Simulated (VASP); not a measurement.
# NaH (Fm-3m) in VASP: relaxation of cell and atoms with PBEsol

Aim: the relaxation of cell and atoms of NaH with PBEsol.

All numbers are computed with VASP 6.6.1; they aren't measurements. Logs are shortened: lines on timing, memory, paths and dates and some standing lists are left out, and cuts for length are marked.

**1. The cell of the first run**

It takes space group Fm-3m (No. 225, cubic). Conventional cell: a = 3.971 Å, b = 3.971 Å, c = 3.971 Å, α = 90.00°, β = 90.00°, γ = 90.00°. Na (site symmetry m-3m) has 6 H at 1.99 Å within 2.6 Å. H (site symmetry m-3m) has 6 Na at 1.99 Å within 2.6 Å.

**2. Relaxation of cell and atoms, PBEsol**

File INCAR:

```
  PREC = Accurate
  ENCUT = 1130
  EDIFF = 1E-7
  ISMEAR = -1
  SIGMA = 0.03
  LREAL = False
  LASPH = True
  NELM = 120
  ALGO = Normal
  ISIF = 3
  LWAVE = False
  LCHARG = False
  GGA = PS
  IBRION = 2
  NSW = 100
  EDIFFG = -0.01
  GGA_COMPAT = False
  NELMIN = 4
```

File KPOINTS:

```
Automatic mesh
0
Gamma
  10 10 10
```

File POSCAR:

```
NaH
1.0
    0.0000000000      1.9855990000      1.9855990000
    1.9855990000      0.0000000000      1.9855990000
    1.9855990000      1.9855990000      0.0000000000
Na H
1 1
Direct
    0.0000000000      0.0000000000      0.0000000000
    0.5000000000      0.5000000000      0.5000000000
```

Potentials or basis: VASP PAW PBE potentials, release 64 (Na_sv, H).

Launch:

```
$ cat potpaw_PBE.64/Na_sv/POTCAR potpaw_PBE.64/H/POTCAR > POTCAR
$ mpirun -np 1 vasp_std > vasp.out
```

OUTCAR:

```text
PREC = Accurate
   ENCUT = 1130
   EDIFF = 1E-7
   ISMEAR = -1
   LREAL = False
   LASPH = True
   NELM = 120
   ISIF = 3
   GGA = PS
   IBRION = 2
   NSW = 100
   EDIFFG = -0.01
   NELMIN = 4

 ion  position               nearest neighbor table
   1  0.000  0.000  0.000-
   2  0.500  0.500  0.500-

  LATTYP: Found a face centered cubic cell.
 ALAT       =     3.9711980000

  Lattice vectors:

 A1 = (   0.0000000000,   1.9855990000,   1.9855990000)
 A2 = (   1.9855990000,   0.0000000000,   1.9855990000)
 A3 = (   1.9855990000,   1.9855990000,   0.0000000000)

Analysis of symmetry for initial positions (statically):
=====================================================================
 Subroutine PRICEL returns:
 Original cell was already a primitive cell.

 Routine SETGRP: Setting up the symmetry group for a
 face centered cubic supercell.

 Subroutine GETGRP returns: Found 48 space group operations
 (whereof 48 operations were pure point group operations)
 out of a pool of 48 trial point group operations.

The static configuration has the point symmetry O_h .

Analysis of symmetry for dynamics (positions and initial velocities):
=====================================================================
 Subroutine PRICEL returns:
 Original cell was already a primitive cell.

 Routine SETGRP: Setting up the symmetry group for a
 face centered cubic supercell.

 Subroutine GETGRP returns: Found 48 space group operations
 (whereof 48 operations were pure point group operations)
 out of a pool of 48 trial point group operations.

The dynamic configuration has the point symmetry O_h .

 Subroutine INISYM returns: Found 48 space group operations
 (whereof 48 operations are pure point group operations),
 and found     1 'primitive' translations

----------------------------------------------------------------------------------------

                                     Primitive cell

  volume of cell :      15.6569

  direct lattice vectors                    reciprocal lattice vectors
     0.000000000  1.985599000  1.985599000    -0.251813181  0.251813181  0.251813181
     1.985599000  0.000000000  1.985599000     0.251813181 -0.251813181  0.251813181
     1.985599000  1.985599000  0.000000000     0.251813181  0.251813181 -0.251813181

  length of vectors
     2.808061035  2.808061035  2.808061035     0.436153223  0.436153223  0.436153223

  position of ions in fractional coordinates (direct lattice)
     0.000000000  0.000000000  0.000000000
     0.500000000  0.500000000  0.500000000

  ion indices of the primitive-cell ions
   primitive index   ion index
                 1           1
                 2           2

----------------------------------------------------------------------------------------

 KPOINTS: Automatic mesh

Automatic generation of k-mesh.
 Grid dimensions read from file:
 generate k-points for:   10   10   10

 Generating k-lattice:

  Cartesian coordinates                     Fractional coordinates (reciprocal lattice)
    -0.025181318  0.025181318  0.025181318     0.100000000  0.000000000  0.000000000
     0.025181318 -0.025181318  0.025181318     0.000000000  0.100000000  0.000000000
     0.025181318  0.025181318 -0.025181318     0.000000000  0.000000000  0.100000000

  Length of vectors
     0.043615322  0.043615322  0.043615322

  Shift w.r.t. Gamma in fractional coordinates (k-lattice)
     0.000000000  0.000000000  0.000000000

 Subroutine IBZKPT returns following result:
 ===========================================

 Found     47 irreducible k-points:

 Following reciprocal coordinates:
            Coordinates               Weight
  0.000000  0.000000  0.000000      1.000000
  0.100000  0.000000  0.000000      8.000000
  0.200000  0.000000  0.000000      8.000000
  0.300000  0.000000  0.000000      8.000000
  0.400000  0.000000  0.000000      8.000000
  0.500000  0.000000  0.000000      4.000000
[... 16 lines left out ...]
  0.300000  0.300000  0.000000      6.000000
  0.400000  0.300000  0.000000     24.000000
 [... further k-points ...]
   k-points           NKPTS =     47   k-points in BZ     NKDIM =     47   number of bands    NBANDS=      9
   number of dos      NEDOS =    301   number of ions     NIONS =      2
   total plane-waves  NPLWV =  32768
   dimension x,y,z NGX =    32 NGY =   32 NGZ =   32
   dimension x,y,z NGXF=    64 NGYF=   64 NGZF=   64
   ions per type =               1   1
   NGX,Y,Z   is equivalent  to a cutoff of  18.94, 18.94, 18.94 a.u.
   NGXF,Y,Z  is equivalent  to a cutoff of  37.89, 37.89, 37.89 a.u.
 SYSTEM =  unknown system
   PREC   = accura    normal or accurate (medium, high low for compatibility)
   ISTART =      0    job   : 0-new  1-cont  2-samecut
   ICHARG =      2    charge: 1-file 2-atom 10-const
   ISPIN  =      1    spin polarized calculation?
   LNONCOLLINEAR =      F non collinear calculations
   LSORBIT =      F    spin-orbit coupling
   LASPH  =      T    aspherical Exc in radial PAW
   ENCUT  = 1130.0 eV  83.05 Ry    9.11 a.u.   7.70  7.70  7.70*2*pi/ulx,y,z
   NELM   =    120;   NELMIN=  4; NELMDL= -5     # of ELM steps
   EDIFF  = 0.1E-06   stopping-criterion for ELM
   LREAL  =      F    real-space projection
   EDIFFG = -.1E-01   stopping-criterion for IOM
   NSW    =    100    number of steps for IOM
   IBRION =      2    ionic relax: 0-MD 1-quasi-New 2-CG
   NFREE  =      1    steps in history (QN), initial steepest desc. (CG)
   ISIF   =      3    stress and relaxation
   ISYM   =      2    0-nonsym 1-usesym 2-fastsym
   POTIM  = 0.5000    time-step for ionic-motion
   TEBEG  =    0.0;   TEEND  =   0.0 temperature during run
   PSTRESS=    0.0 pullay stress
   NELECT =      10.0000    total number of electrons
   NUPDOWN=      -1.0000    fix difference up-down
   EMIN   =  10.00;   EMAX   =-10.00  energy-range for DOS
   EFERMI =   0.00;   METHOD = LEGACY
   ISMEAR =    -1;   SIGMA  =   0.03  broadening in eV -4-tet -1-fermi 0-gaus
   EFERMI_NEDOS =   21; number of points for ismear=-14 and -15
   IALGO  =     38    algorithm
   IMIX   =      4    mixing-type and parameters
     AMIX     =   0.40;   BMIX     =  1.00
     AMIX_MAG =   1.60;   BMIX_MAG =  1.00
  volume/ion in A,a.u.               =       7.83        52.83
  Fermi-wavevector in a.u.,A,eV,Ry     =   1.409851  2.664233 27.044035  1.987680
  Thomas-Fermi vector in A             =   2.531865
   LORBIT       =      0    0 simple, 1 ext, 2 COOP (PROOUT), +10 PAW based schemes
   GGA     = PS    functional components
   LHFCALC =     F    Hartree Fock is set to
   AEXX    =    0.0000 exact exchange contribution
   IVDW    =     0    specifies the selected vdW correction
   LEPSILON=     F    determine dielectric tensor
   LRPA    =     F    only Hartree local field effects (RPA)
 conjugate gradient relaxation of ions
 non-spin polarized calculation
  energy-cutoff  :     1130.00
  volume of cell :       15.66
 maximum number of plane-waves:      1369
   NGX = 15   NGY = 15   NGZ = 15

--------------------------------------- Ionic step        1  -------------------------------------------

 number of electron      10.0000000 magnetization

 number of electron       9.9999996 magnetization

 Free energy of the ion-electron system (eV)
  ---------------------------------------------------
  ext. energy  EPLUGINS =         0.00000000
  ---------------------------------------------------
  free energy    TOTEN  =        -4.16618887 eV

  energy without entropy =       -4.16618887  energy(sigma->0) =       -4.16618887

 E-fermi :   2.9154     XC(G=0): -10.1275

 val. band max:        2.1574740863   @ k =  -0.3000   0.5000   0.2000
 cond. band min:       6.8422859431   @ k =   0.5000   0.0000   0.0000
 fundamental gap:      4.6848118567
 Fermi energy:         2.9153897166

 k-point     1 :       0.0000    0.0000    0.0000
  band No.  band energies     occupation
      1     -47.3789      2.00000
      2     -19.2161      2.00000
      3     -19.2161      2.00000
      4     -19.2161      2.00000
      5      -3.3903      2.00000
      6      19.0890      0.00000
      7      22.5894      0.00000
      8      22.5894      0.00000
      9      22.5894      0.00000
[... 1036 lines left out ...]
 POSITION                                       TOTAL-FORCE (eV/Angst)
 -----------------------------------------------------------------------------------
      0.00000      0.00000      0.00000        -0.000000     -0.000000     -0.000000
      2.39140      2.39140      2.39140         0.000000      0.000000      0.000000
 -----------------------------------------------------------------------------------
    total drift:                                0.000000     -0.000000     -0.000000

  FREE ENERGIE OF THE ION-ELECTRON SYSTEM (eV)
  ---------------------------------------------------
  free  energy   TOTEN  =        -5.0552963053 eV

  energy  without entropy=       -5.0552963053  energy(sigma->0) =       -5.05529631

--------------------------------------- Ionic step        6  -------------------------------------------

 number of electron       9.9999998 magnetization

 Free energy of the ion-electron system (eV)
  ---------------------------------------------------
  ext. energy  EPLUGINS =         0.00000000
  ---------------------------------------------------
  free energy    TOTEN  =        -5.05533765 eV

  energy without entropy =       -5.05533765  energy(sigma->0) =       -5.05533765

 E-fermi :   0.0385     XC(G=0):  -7.9260

 val. band max:       -0.6869550625   @ k =  -0.3000   0.5000   0.2000
 cond. band min:       2.9336417820   @ k =   0.5000   0.0000   0.0000
 fundamental gap:      3.6205968445
 Fermi energy:         0.0384690223

 k-point     1 :       0.0000    0.0000    0.0000
  band No.  band energies     occupation
      1     -50.6264      2.00000
      2     -22.6756      2.00000
      3     -22.6756      2.00000
      4     -22.6756      2.00000
      5      -4.4443      2.00000
      6       9.9334      0.00000
      7      14.9247      0.00000
      8      14.9247      0.00000
      9      14.9247      0.00000
[... 298 lines left out ...]
 POSITION                                       TOTAL-FORCE (eV/Angst)
 -----------------------------------------------------------------------------------
      2.39952     -0.00000      2.39952         0.000000      0.000000     -0.000000
      2.39952      2.39952      2.39952        -0.000000     -0.000000      0.000000
 -----------------------------------------------------------------------------------
    total drift:                                0.000000     -0.000000      0.000000

  FREE ENERGIE OF THE ION-ELECTRON SYSTEM (eV)
  ---------------------------------------------------
  free  energy   TOTEN  =        -5.0553376515 eV

  energy  without entropy=       -5.0553376515  energy(sigma->0) =       -5.05533765

 reached required accuracy - stopping structural energy minimisation
```

It took 69 s on 1 thread of Intel Xeon Platinum 8488C (Sapphire Rapids), shared host; peak memory 0.18 GiB.

Results:

| Quantity | Value |
| --- | --- |
| Free energy | -5.0553 eV |
| Relaxed volume | 13.82 Å³/atom |
| Relaxed cell | a = 3.393 Å, b = 3.393 Å, c = 3.393 Å, α = 60.00°, β = 60.00°, γ = 60.00° |
| Space group after relaxing (to 0.1 Å) | Fm-3m (No. 225) |
| Energy gained by relaxing | 444.6 meV/atom |
| Ionic steps | 6 |
| Pressure after relaxing | -0.1 GPa |
| Band gap on the k mesh | 3.62 eV (least direct gap 4.51 eV) |

Step by step:
```
step  energy change (eV)  largest force (eV/Å)  pressure (GPa)  volume (Å³)
   1              0.0000                0.0000           38.94        15.66
   2             -0.6790                0.0000           11.99        20.38
   3             -0.8490                0.0000            4.01        24.01
   4             -0.8238                0.0000           -4.13        32.52
   5             -0.8891                0.0000            0.15        27.35
   6             -0.8891                0.0000           -0.10        27.63
```

Final structure:
```cif
data_structure
_symmetry_space_group_name_H-M 'P 1'
_symmetry_Int_Tables_number 1
_cell_length_a 3.3934
_cell_length_b 3.3934
_cell_length_c 3.3934
_cell_angle_alpha 60.000
_cell_angle_beta 60.000
_cell_angle_gamma 60.000
_cell_volume 27.63
loop_
_atom_site_label
_atom_site_type_symbol
_atom_site_fract_x
_atom_site_fract_y
_atom_site_fract_z
_atom_site_occupancy
Na1 Na 0.00000 0.00000 0.00000 1
H1 H 0.50000 0.50000 0.50000 1
```

Levels at points of the mesh, in eV from the valence-band top:
```
           k point  band 2  band 3  band 4  band 5  band 6  band 7  band 8  band 9
(0.00, 0.00, 0.00)  -21.99  -21.99  -21.99   -3.76   10.62   15.61   15.61   15.61
(0.50, 0.00, 0.00)  -22.09  -22.00  -22.00   -0.89    3.62   10.79   13.40   13.40
(0.50, 0.50, 0.00)  -22.08  -22.02  -22.02   -0.17    4.47    9.89   10.65   10.65
```

Caveat: the volume moved by over 15 % at a fixed basis, so the end points are rough; the structure was generated, so it needn't be the stable form of NaH; the PAW data sets were made with another functional, which shifts forces and pressure a little. A k mesh can miss the band edges.
